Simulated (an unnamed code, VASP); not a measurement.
# CsSnI3: VASP beside the unnamed code

Contents of INCAR:

```
SYSTEM = CsSnI3
ALGO = Normal
EDIFF = 1E-7
ENCUT = 520
GGA = PE
ISIF = 2
ISMEAR = 0
LASPH = .TRUE.
LCHARG = .TRUE.
LELF = .TRUE.
LREAL = .FALSE.
LVHAR = .TRUE.
LWAVE = .FALSE.
NBANDS = 30
NELM = 80
PREC = Accurate
SIGMA = 0.03
```

KPOINTS

```
k-points
0
G
  6 6 6
  0 0 0
```

Contents of POSCAR:

```
CsSnI3
1.0
    6.2057000000      0.0000000000      0.0000000000
    0.0000000000      6.2057000000      0.0000000000
    0.0000000000      0.0000000000      6.1126145000
Cs Sn I
1 1 3
Direct
    0.0000000000      0.0000000000      0.0000000000
    0.5000000000      0.5000000000      0.5000000000
    0.0000000000      0.5000000000      0.5000000000
    0.5000000000      0.0000000000      0.5000000000
    0.5000000000      0.5000000000      0.0000000000
```

Input for the unnamed code:

```yaml
crystal:
  lattice:
    - [6.2057, 0.0, 0.0]
    - [0.0, 6.2057, 0.0]
    - [0.0, 0.0, 6.1126145]
  atoms:
    - { symbol: Cs, position: [0.0, 0.0, 0.0] }
    - { symbol: Sn, position: [0.5, 0.5, 0.5] }
    - { symbol: I, position: [0.0, 0.5, 0.5] }
    - { symbol: I, position: [0.5, 0.0, 0.5] }
    - { symbol: I, position: [0.5, 0.5, 0.0] }
basis:
  ecutwfc: 420
kpoints:
  mp_grid: { grid: [6, 6, 6] }
hamiltonian:
  xc: pbe
scf:
  occupations: { method: gaussian, width: 0.03 }
output:
  forces: true
  stress: true
  eigenvalues: true
  write_density: true
  write_potential: true
  elf: true
  volumetric_format: npy
```

Change from the starting cell: strain +0.000 along x and y, -0.015 along z, atoms carried along.

Alike in both runs: task single point; functional PBE; k mesh 6 × 6 × 6; occupations gaussian, width 0.03 eV; no spin polarisation.

|  | VASP | unnamed code |
| --- | --- | --- |
| version | VASP 6.6.1 | unnamed code |
| potentials or method | VASP PAW PBE potentials, release 64 (Cs_sv, Sn_d, I) | scalar-relativistic, plane waves, PAW |
| plane-wave cutoff (eV) | 520 | 420 |
| valence electrons in the cell | 44 | 74 |

|  | VASP | unnamed code | unnamed code less VASP |
| --- | --- | --- | --- |
| gap on the k mesh at the Fermi level (eV) | 0.20 | 0.21 | +0.006 |
| least direct gap on the mesh (eV) | 0.20 | 0.21 | +0.006 |
| pressure (GPa) | 0.9 | 0.9 | 0.00 |
| traceless stress, the component that is largest in VASP (GPa) | 0.40 | 0.40 | 0.000 |

VASP's potentials hold 44 valence electrons a cell and the unnamed code's 74, so a difference there can come from the potentials and not from the codes.

Spin-orbit coupling is off throughout.

How long it took:

|  | VASP | unnamed code |
| --- | --- | --- |
| wall time | not given | 38 s |
| run on | 1 core | 1 thread |
| processor | virtual AMD Turin | Arm Neoverse V1 |
| launch command | `mpirun -np 1 vasp_std > vasp.out` | `dft run input.yaml --threads 1 --pin off --max-ram 2560MiB --backend cpu --events-out ev --progress --plain --runs-dir out` |

Each run was timed once on a host shared with other jobs, which can slow it. A run may also have computed things that aren't shown. The unnamed code was a development build. These times show the scale of the cost.
